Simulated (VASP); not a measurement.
Set up this calculation in VASP 6.6.1, as the native input.

* Task: relaxation of shape and atoms at fixed volume
* Functional: PBE
* Potentials or basis: VASP PAW PBE potentials, release 64 (B, N)
* Cutoff: 600 eV
* k mesh: 12 × 12 × 4
* Occupations: gaussian, width 0.02 eV
* Spin: no spin polarisation
* Dipole correction: no
* Further INCAR settings: ALGO = Normal; EDIFF = 1e-07; IBRION = 2; EDIFFG = -0.01; NSW = 50; ISIF = 4

The structure of BN lies in POSCAR:

```
BN
1.0
    2.4867848764      0.0000000000      0.0000000000
   -1.2433924382      2.1536188767      0.0000000000
    0.0000000000      0.0000000000      8.3895622469
B N
2 2
Direct
    0.3333333333      0.6666666667      0.2500000000
    0.6666666667      0.3333333333      0.7500000000
    0.3333333333      0.6666666667      0.7500000000
    0.6666666667      0.3333333333      0.2500000000
```

These files were run (other wordings do the same):

INCAR

```
PREC = Accurate ; ENCUT = 600
EDIFF = 1E-7 ; ISMEAR = 0
SIGMA = 0.02 ; LREAL = F
LASPH = T ; NELM = 120
ALGO = Normal ; ISIF = 4
LWAVE = F ; LCHARG = F
GGA = PE ; IBRION = 2
NSW = 50 ; EDIFFG = -0.01
GGA_COMPAT = F ; NELMIN = 4
```

KPOINTS

```
Automatic mesh
0
Gamma
  12 12 4
```

Potentials or basis: VASP PAW PBE potentials, release 64 (B, N).

The run is started by

```console
$ cat potpaw_PBE.64/B/POTCAR potpaw_PBE.64/N/POTCAR > POTCAR
$ mpirun -np 1 vasp_std > vasp.out
```

Results of the run:

```yaml
Energy_gained_by_relaxing: 6.5 meV/atom
Ionic_steps: 2
Pressure_after_relaxing: -0.2 GPa
Band_gap_on_the_k_mesh: 4.43 eV (least direct gap 4.65 eV)
```

Caveat: this functional lacks dispersion, which binds layers or chains, so the pressure and a relaxed spacing across them are unreliable.

Wall time 82 s on 1 thread of Intel(R) Xeon(R) Processor (Emerald Rapids) (shared host), peak memory 0.18 GiB.
